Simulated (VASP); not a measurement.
Set up this calculation in VASP 6.6.1, as the native input.

```yaml
Task: relaxation of cell and atoms
Functional: PBEsol
Potentials_or_basis: VASP PAW PBE potentials, release 64 (Hg, Te)
Cutoff: 600 eV
k_mesh: 12 × 12 × 12
Occupations: fermi-dirac, width 0.15 eV
Spin: no spin polarisation
Dipole_correction: no
Further_INCAR_settings: ALGO = Normal; EDIFF = 1e-06; IBRION = 2; EDIFFG = -0.001; NSW = 80; ISIF = 3
```

The structure of HgTe lies in POSCAR:

```
HgTe
1.0
    0.0000000000      3.2558862266      3.2558862266
    3.2558862266      0.0000000000      3.2558862266
    3.2558862266      3.2558862266      0.0000000000
Hg Te
1 1
Direct
    0.0000000000      0.0000000000      0.0000000000
    0.7500000000      0.7500000000      0.7500000000
```

These files were run (other wordings do the same):

INCAR

```
SYSTEM = HgTe
PREC = Accurate
ENCUT = 600
EDIFF = 1E-6
ISMEAR = -1
SIGMA = 0.15
LREAL = .FALSE.
LASPH = .TRUE.
NELM = 60
ALGO = Normal
ISIF = 3
LWAVE = .FALSE.
LCHARG = .FALSE.
GGA = PS
IBRION = 2
NSW = 80
EDIFFG = -0.001
```

KPOINTS

```
regular mesh
0
G
  12 12 12
  0 0 0
```

Potentials or basis: VASP PAW PBE potentials, release 64 (Hg, Te).

Launch:

```console
$ cat potpaw_PBE.64/Hg/POTCAR potpaw_PBE.64/Te/POTCAR > POTCAR
$ mpirun -np 1 vasp_std > vasp.out
```

Results of the run:

```json
{"Relaxed volume": "34.61 Å³/atom", "Relaxed cell": "a = 4.609 Å, b = 4.609 Å, c = 4.609 Å, α = 60.00°, β = 60.00°, γ = 60.00°", "Space group after relaxing (to 0.1 Å)": "F-43m (No. 216)", "Energy gained by relaxing": "0.0 meV/atom", "Ionic steps": "8", "Pressure after relaxing": "0.0 GPa", "Band gap on the k mesh": "zero (filled and empty bands touch)"}
```

Caveat: semilocal functionals underestimate gaps, and a narrow one can read as zero; the PAW data sets were made with another functional, which shifts forces and pressure a little; spin-orbit coupling is left out, which moves the levels of the heavy elements.

It took 2.4 min on 1 thread of AMD EPYC 9R45 96-Core Processor (Zen 5), on a shared host, peak memory 0.27 GiB.
